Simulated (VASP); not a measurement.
# Fe (Fd-3m) in VASP: further runs

Fe is run at these levels: PBE; tasks: single point.

Everything below comes from runs of VASP 6.6.1. Logs are shortened: lines on timing, memory, paths and dates and some standing lists are left out, and cuts for length are marked.

### 1 The cell of the first run

The structure is cubic, space group Fd-3m (No. 227). Conventional cell: a = 5.002 Å, b = 5.002 Å, c = 5.002 Å, α = 90.00°, β = 90.00°, γ = 90.00°. Fe (site symmetry -43m) has 4 Fe at 2.17 Å within 2.9 Å.

### 2 Single point, PBE (volume scaled by 1.08)

Contents of INCAR:

```
PREC = Accurate
ENCUT = 520
EDIFF = 1E-6
ISMEAR = -1
SIGMA = 0.1
LREAL = False
LASPH = True
NELM = 100
ALGO = Normal
ISIF = 2
LWAVE = False
LCHARG = False
GGA = PE
NBANDS = 15
```

Contents of KPOINTS:

```
Automatic mesh
0
Gamma
  13 13 13
```

Contents of POSCAR:

```
Fe
1.0
    0.0000000000      2.5011469988      2.5011469988
    2.5011469988      0.0000000000      2.5011469988
    2.5011469988      2.5011469988      0.0000000000
Fe
2
Direct
    0.1250000000      0.1250000000      0.1250000000
    0.8750000000      0.8750000000      0.8750000000
```

Potentials or basis: VASP PAW PBE potentials, release 64 (Fe).

Started as:

```bash
> cat potpaw_PBE.64/Fe/POTCAR > POTCAR
> mpirun -np 1 vasp_std > vasp.out
```

OUTCAR:

```text
PREC = Accurate
   ENCUT = 520
   EDIFF = 1E-6
   ISMEAR = -1
   LREAL = False
   LASPH = True
   NELM = 100
   ISIF = 2
   GGA = PE

 ion  position               nearest neighbor table
   1  0.125  0.125  0.125-   2 2.17   2 2.17   2 2.17   2 2.17
   2  0.875  0.875  0.875-   1 2.17   1 2.17   1 2.17   1 2.17

  LATTYP: Found a face centered cubic cell.
 ALAT       =     5.0022939976

  Lattice vectors:

 A1 = (   0.0000000000,   2.5011469988,   2.5011469988)
 A2 = (   2.5011469988,   0.0000000000,   2.5011469988)
 A3 = (   2.5011469988,   2.5011469988,   0.0000000000)

Analysis of symmetry for initial positions (statically):
=====================================================================
 Subroutine PRICEL returns:
 Original cell was already a primitive cell.

 Routine SETGRP: Setting up the symmetry group for a
 face centered cubic supercell.

 Subroutine GETGRP returns: Found 48 space group operations
 (whereof 12 operations were pure point group operations)
 out of a pool of 48 trial point group operations.

The static configuration has the point symmetry D_3d.
 The point group associated with its full space group is O_h .

Analysis of symmetry for dynamics (positions and initial velocities):
=====================================================================
 Subroutine PRICEL returns:
 Original cell was already a primitive cell.

 Routine SETGRP: Setting up the symmetry group for a
 face centered cubic supercell.

 Subroutine GETGRP returns: Found 48 space group operations
 (whereof 12 operations were pure point group operations)
 out of a pool of 48 trial point group operations.

The dynamic configuration has the point symmetry D_3d.
 The point group associated with its full space group is O_h .

 Subroutine INISYM returns: Found 48 space group operations
 (whereof 12 operations are pure point group operations),
 and found     1 'primitive' translations

----------------------------------------------------------------------------------------

                                     Primitive cell

  volume of cell :      31.2930

  direct lattice vectors                    reciprocal lattice vectors
     0.000000000  2.501146999  2.501146999    -0.199908282  0.199908282  0.199908282
     2.501146999  0.000000000  2.501146999     0.199908282 -0.199908282  0.199908282
     2.501146999  2.501146999  0.000000000     0.199908282  0.199908282 -0.199908282

[... 85 lines left out ...]
   EDIFFG = 0.1E-04   stopping-criterion for IOM
   NSW    =      0    number of steps for IOM
   IBRION =     -1    ionic relax: 0-MD 1-quasi-New 2-CG
   NFREE  =      0    steps in history (QN), initial steepest desc. (CG)
   ISIF   =      2    stress and relaxation
   ISYM   =      2    0-nonsym 1-usesym 2-fastsym
   POTIM  = 0.5000    time-step for ionic-motion
   TEBEG  =    0.0;   TEEND  =   0.0 temperature during run
   PSTRESS=    0.0 pullay stress
   NELECT =      16.0000    total number of electrons
   NUPDOWN=      -1.0000    fix difference up-down
   EMIN   =  10.00;   EMAX   =-10.00  energy-range for DOS
   EFERMI =   0.00;   METHOD = LEGACY
   ISMEAR =    -1;   SIGMA  =   0.10  broadening in eV -4-tet -1-fermi 0-gaus
   EFERMI_NEDOS =   21; number of points for ismear=-14 and -15
   IALGO  =     38    algorithm
   IMIX   =      4    mixing-type and parameters
     AMIX     =   0.40;   BMIX     =  1.00
     AMIX_MAG =   1.60;   BMIX_MAG =  1.00
  volume/ion in A,a.u.               =      15.65       105.59
  Fermi-wavevector in a.u.,A,eV,Ry     =   1.309078  2.473799 23.316112  1.713686
  Thomas-Fermi vector in A             =   2.439702
   LORBIT       =      0    0 simple, 1 ext, 2 COOP (PROOUT), +10 PAW based schemes
   GGA     = PE    functional components
   LHFCALC =     F    Hartree Fock is set to
   AEXX    =    0.0000 exact exchange contribution
   IVDW    =     0    specifies the selected vdW correction
   LEPSILON=     F    determine dielectric tensor
   LRPA    =     F    only Hartree local field effects (RPA)
 non-spin polarized calculation
  energy-cutoff  :      520.00
  volume of cell :       31.29
 maximum number of plane-waves:       877
   NGX = 13   NGY = 13   NGZ = 13

 number of electron      15.9999993 magnetization

 Free energy of the ion-electron system (eV)
  ---------------------------------------------------
  ext. energy  EPLUGINS =         0.00000000
  ---------------------------------------------------
  free energy    TOTEN  =       -13.94015241 eV

  energy without entropy =      -13.84745172  energy(sigma->0) =      -13.89380207

 E-fermi :   2.9696     XC(G=0): -11.1181

 val. band max:        2.9464586326   @ k =   0.3077   0.1538   0.0769
 cond. band min:       2.9777416296   @ k =   0.2308   0.2308   0.0000
 fundamental gap:      0.0312829970
 Fermi energy:         2.9695796231

 k-point     1 :       0.0000    0.0000    0.0000
  band No.  band energies     occupation
      1      -3.3237      2.00000
      2       0.5094      2.00000
      3       0.5094      2.00000
      4       0.7314      2.00000
      5       0.7314      2.00000
      6       0.7314      2.00000
      7       2.6068      1.94824
      8       2.6068      1.94824
      9       2.6068      1.94824
     10       4.0512      0.00004
     11       4.0512      0.00004
     12      16.4520      0.00000
     13      16.4520      0.00000
     14      16.4520      0.00000
[... 401 lines left out ...]
      2       0.0413      2.00000
      3       0.7033      2.00000
      4       0.7279      2.00000
      5       0.9554      2.00000
      6       1.2845      2.00000
      7       1.8599      1.99997
      8       3.0678      0.54505
      9       3.0690      0.54024
     10       3.7647      0.00070
     11       4.0972      0.00003
     12       5.9767      0.00000
     13      11.2074      0.00000
     14      11.3427      0.00000
     15      14.3570      0.00000

 [... further k-points ...]
[... 5 lines left out ...]
  --------------------------------------------------------------------------------------
  -------------------------------------------------------------------------------------
  Total       -2.1085630     -2.1085630     -2.1085630      0.0000000     -0.0000000      0.0000000
  in kB     -107.9566800   -107.9566800   -107.9566800      0.0000000     -0.0000000      0.0000000
  external PRESSURE =    -107.9566800 kB  Pullay stress =       0.0000000 kB

 VOLUME and BASIS-vectors are now :
 -----------------------------------------------------------------------------
  energy-cutoff  :      520.00
  volume of cell :       31.29
      direct lattice vectors                 reciprocal lattice vectors
     0.000000000  2.501146999  2.501146999    -0.199908282  0.199908282  0.199908282
     2.501146999  0.000000000  2.501146999     0.199908282 -0.199908282  0.199908282
     2.501146999  2.501146999  0.000000000     0.199908282  0.199908282 -0.199908282

 POSITION                                       TOTAL-FORCE (eV/Angst)
 -----------------------------------------------------------------------------------
      0.62529      0.62529      0.62529        -0.000000     -0.000000     -0.000000
      4.37701      4.37701      4.37701         0.000000      0.000000      0.000000
 -----------------------------------------------------------------------------------
    total drift:                                0.000000     -0.000000     -0.000000

  FREE ENERGIE OF THE ION-ELECTRON SYSTEM (eV)
  ---------------------------------------------------
  free  energy   TOTEN  =       -13.9401524108 eV

  energy  without entropy=      -13.8474517231  energy(sigma->0) =      -13.89380207
```

OSZICAR:

```text
N       E                     dE             d eps       ncg     rms          rms(c)
DAV:   1     0.803862306597E+02    0.80386E+02   -0.68814E+03  2520   0.125E+03
DAV:   2    -0.135555890520E+02   -0.93942E+02   -0.81416E+02  2520   0.231E+02
DAV:   3    -0.156996853641E+02   -0.21441E+01   -0.20614E+01  2919   0.517E+01
DAV:   4    -0.157152132341E+02   -0.15528E-01   -0.15525E-01  2926   0.385E+00
DAV:   5    -0.157154506371E+02   -0.23740E-03   -0.23740E-03  3031   0.464E-01    0.118E+01
DAV:   6    -0.144113466289E+02    0.13041E+01   -0.12019E+01  3003   0.651E+01    0.454E+00
DAV:   7    -0.139586997522E+02    0.45265E+00   -0.17180E+00  3087   0.245E+01    0.142E+00
DAV:   8    -0.139435216044E+02    0.15178E-01   -0.14916E-02  2959   0.172E+00    0.651E-01
DAV:   9    -0.139402316790E+02    0.32899E-02   -0.39575E-03  3486   0.878E-01    0.775E-02
DAV:  10    -0.139401559650E+02    0.75714E-04   -0.13371E-04  3055   0.203E-01    0.180E-02
DAV:  11    -0.139401522245E+02    0.37405E-05   -0.49104E-06  2667   0.217E-02    0.181E-03
DAV:  12    -0.139401524108E+02   -0.18631E-06   -0.80286E-08  1582   0.375E-03
   1 F= -.13940152E+02 E0= -.13893802E+02  d E =-.927007E-01
```

stdout:

```text
POSCAR found type information on POSCAR Fe
 POSCAR found :  1 types and       2 ions
 scaLAPACK will be used
 LDA part: xc-table for (Slater+PW92), standard interpolation
 POSCAR, INCAR and KPOINTS ok, starting setup
 FFT: planning ... GRIDC
 FFT: planning ... GRID_SOFT
 FFT: planning ... GRID
 WAVECAR not read
 entering main loop
```

It used 28 s of CPU time on 1 thread of Intel Xeon 6975P-C, with other jobs on the host.

What came out:

- Free energy: -13.9402 eV
- Pressure: -10.8 GPa
- Band gap on the k mesh: zero (band 8 reaches 3.30 eV, above the bottom of band 9 at 2.59 eV)

Levels at points of the mesh, in eV from the Fermi level:
```csv
k point,band 6,band 7,band 8,band 9,band 10,band 11
"(0.00, 0.00, 0.00)",-2.24,-0.36,-0.36,-0.36,1.08,1.08
```

Caveat: the run has no spin polarisation.

(Part 1 of 2 ends here.)
